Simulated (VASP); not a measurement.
A run of VASP 6.6.1 is set up as follows.

The input INCAR:

```
PREC = Accurate
ENCUT = 520
EDIFF = 1E-7
ISMEAR = 0
SIGMA = 0.1
LREAL = F
LASPH = T
NELM = 100
ALGO = Normal
ISIF = 2
LWAVE = F
LCHARG = T
LDIPOL = T
IDIPOL = 3
DIPOL = 0.5 0.5 0.297
GGA = PE
IVDW = 12
LELF = T
LVHAR = T
LVACPOTAV = T
NBANDS = 69
```

File KPOINTS:

```
regular mesh
0
Gamma
  5 5 1
```

POSCAR

```
Ir12S
1.0
    5.4309029918      0.0000000000      0.0000000000
    0.0000000000      5.4309029918      0.0000000000
    0.0000000000      0.0000000000     21.0013955423
Ir S
12 1
Direct
    0.2500000000      0.2500000000      0.1904635333
    0.2500000000      0.7500000000      0.1904635333
    0.7500000000      0.2500000000      0.1904635333
    0.7500000000      0.7500000000      0.1904635333
    0.0000000000      0.0000000000      0.2785823619
    0.0000000000      0.5000000000      0.2785823619
    0.5000000000      0.0000000000      0.2785823619
    0.5000000000      0.5000000000      0.2785823619
    0.2500000000      0.2500000000      0.3667087517
    0.2500000000      0.7500000000      0.3667087517
    0.7500000000      0.2500000000      0.3667087517
    0.7500000000      0.7500000000      0.3667087517
    0.3333333333      0.4166666667      0.5238411667
```

Potentials or basis: VASP PAW PBE potentials, release 64 (Ir, S).

Run with:

```console
$ cat potpaw_PBE.64/Ir/POTCAR potpaw_PBE.64/S/POTCAR > POTCAR
$ mpirun -np 1 vasp_std > vasp.out
```

**Question.** Estimate the dispersion energy per atom.

**Answer.** -0.432 eV.

**Question.** Predict the largest force.

**Answer.** 2.203 eV/Å.

**Question.** Estimate the band gap on the k mesh.

**Answer.** Zero (bands 57 and 58 overlap by 1.04 eV).

Forces on the atoms (eV/Å):
```
Ir  -0.014 -0.023  0.047
Ir  -0.007  0.018 -0.011
Ir   0.007  0.002 -0.066
Ir  -0.012 -0.027 -0.120
Ir   0.081  0.047  0.234
Ir   0.063 -0.029 -0.010
Ir  -0.065  0.042  0.074
Ir  -0.049 -0.025 -0.118
Ir   0.074  0.156  1.200
Ir   0.018 -0.116  0.550
Ir  -0.039  0.002  0.274
Ir  -0.003  0.006  0.147
S   -0.055 -0.052 -2.201
```

Caveat: spin-orbit coupling is left out, which moves the levels of the heavy elements.

The PBE+D3(BJ) single point behind this (13 atoms in its input) needed 33 min of wall time on one MPI rank of Intel Xeon Platinum 8488C (Sapphire Rapids). The host was shared, so the time is rough.
